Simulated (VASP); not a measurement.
A run of VASP 6.6.1 is set up as follows.

The input INCAR:

```
SYSTEM = In5Sb
PREC = Accurate
ENCUT = 520
EDIFF = 1E-6
ISMEAR = 0
SIGMA = 0.2
LREAL = .False.
LASPH = .True.
NELM = 60
ALGO = Fast
ISIF = 2
LWAVE = .False.
LCHARG = .False.
GGA = PE
NBANDS = 82
```

The input KPOINTS:

```
Automatic mesh
0
Gamma
  4 4 2
  0 0 0
```

POSCAR

```
In5Sb
1.0
    0.0000000000      0.0000000000      5.5567832431
    5.8903732257      0.0000000000      0.0000000000
    0.0000000001     10.2024257024      0.0000000000
In Sb
10 2
Direct
    0.5000000000      0.6657135468      0.3342864532
    0.5000000000      0.1657135468      0.8342864532
    0.5000000000      0.6685729064      0.0000000000
    0.5000000000      0.1685729064      0.5000000000
    0.5000000000      0.1657135468      0.1657135468
    0.5000000000      0.6657135468      0.6657135468
    0.0000000000      0.5000000000      0.1666666667
    0.0000000000      0.0000000000      0.6666666667
    0.0000000000      1.0000000000      0.3333333333
    0.0000000000      0.5000000000      0.8333333333
    0.0000000000      0.0000000000      0.0000000000
    0.0000000000      0.5000000000      0.5000000000
```

Potentials or basis: VASP PAW PBE potentials, release 64 (In_d, Sb).

Launch:

```console
$ cat potpaw_PBE.64/In_d/POTCAR potpaw_PBE.64/Sb/POTCAR > POTCAR
$ mpirun -np 1 vasp_std > vasp.out
```

Question: Predict the band gap on the k mesh.

Answer: Zero (bands 70 and 71 overlap by 2.07 eV).

Question: What does it give for the pressure?

Answer: 0.0 GPa.

Question: Predict the largest force.

Answer: 0.130 eV/Å.

Stress tensor (GPa, compression positive):
```
-0.58  0.00  0.00
 0.00 -1.21  0.00
 0.00  0.00  1.76
```

Caveat: spin-orbit coupling is left out, which moves the levels of the heavy elements.

Run time: a run of the PBE single point behind this (12 atoms in its input) took 12 min (wall time) on one MPI rank of Intel Xeon Platinum 8488C (Sapphire Rapids). The host was shared with other jobs, which can slow a run.
